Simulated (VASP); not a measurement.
Crystal: Ba2Al.

```
CELL_PARAMETERS angstrom
0.00000 3.53637 3.53637
3.53637 0.00000 3.53637
3.53637 3.53637 0.00000
ATOMIC_POSITIONS crystal
Ba 0.25000 0.25000 0.25000
Ba 0.75000 0.75000 0.75000
Al 0.00000 0.00000 0.00000
```

- Program: VASP 6.6.1
- Task: relaxation of cell and atoms
- Functional: PBE
- Potentials or basis: VASP PAW PBE potentials, release 64 (Ba_sv, Al)
- Cutoff: 500 eV
- k mesh: 4 × 4 × 4
- Occupations: gaussian, width 0.1 eV
- Spin: no spin polarisation

At the start: pressure 18.9 GPa; volume 29.48 Å³/atom.

How do energy, volume and symmetry change on relaxing?

Over 4 steps the energy falls by 771.2 meV/atom and the volume is 48.58 Å³/atom (+64.8 %); space group Fm-3m (No. 225, to 0.1 Å) before and after.

Step by step:
```csv
step,energy change (eV),largest force (eV/Å),pressure (GPa),volume (Å³)
1,0.0000,0.0000,18.90,88.45
2,-2.3054,0.0000,0.57,140.87
3,-2.3104,0.0000,-0.33,148.75
4,-2.3137,0.0000,-0.01,145.73
```

Final structure:
```
Ba Al
1.0
     0.00000    4.17676    4.17676
     4.17676    0.00000    4.17676
     4.17676    4.17676    0.00000
Ba Al
2 1
Direct
  0.25000 0.25000 0.25000
  0.75000 0.75000 0.75000
  0.00000 0.00000 0.00000
```

Caveat: the k points lie up to 0.33 Å⁻¹ apart in the final cell, too coarse for converged energies and pressures of a metal; the volume moved by over 15 % at a fixed basis, so the end points are rough.

Timing: the PBE cell relaxation behind this (3 atoms in its input) took 48 s of wall time on one MPI rank of Intel Xeon 8481C. The command was `mpirun -np 1 vasp_std > vasp.out`. The host was shared, so the time is rough.
